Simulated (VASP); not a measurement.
Here is a VASP 6.6.1 calculation.

File INCAR:

```
ALGO     = Normal         # electronic algorithm
EDIFF    = 1E-6           # SCF threshold, eV
ENCUT    = 500            # plane-wave cutoff, eV
GGA      = PS             # functional
GGA_COMPAT= F            
ISIF     = 2              # what is computed and relaxed
ISMEAR   = 0              # smearing method
LASPH    = T              # aspherical terms in the spheres
LCHARG   = F              # write CHGCAR
LREAL    = F              # projectors in reciprocal space
LWAVE    = F              # write WAVECAR
NBANDS   = 11             # bands
NELM     = 120            # most SCF steps
PREC     = Accurate       # precision mode
SIGMA    = 0.02           # smearing width, eV
```

File KPOINTS:

```
k-points
0
Gamma
  9 9 9
```

Contents of POSCAR:

```
BP
1.0
   -0.0241081024      2.2586278433      2.2586278433
    2.2586278433     -0.0241081024      2.2586278433
    2.2586278433      2.2586278433     -0.0241081024
B P
1 1
Direct
   -0.0004781518     -0.0004781518     -0.0004781518
    0.2504781518      0.2504781518      0.2504781518
```

Potentials or basis: VASP PAW PBE potentials, release 64 (B, P).

Run with:

```sh
$ cat potpaw_PBE.64/B/POTCAR potpaw_PBE.64/P/POTCAR > POTCAR
$ mpirun -np 1 vasp_std > vasp.out
```

(1) Estimate the pressure.

(2) What does it give for the band gap on the k mesh?

Answers

(1) -2.2 GPa.

(2) 1.04 eV (least direct gap 3.18 eV).

Caveat: the cell differs from its parent crystal (strained cell); the PAW data sets were made with another functional, which shifts forces and pressure a little.

The PBEsol single point behind this (2 atoms in its input) needed 24 s (wall time) on one MPI rank of Intel Xeon 8259CL. The host was shared, so the time is rough.
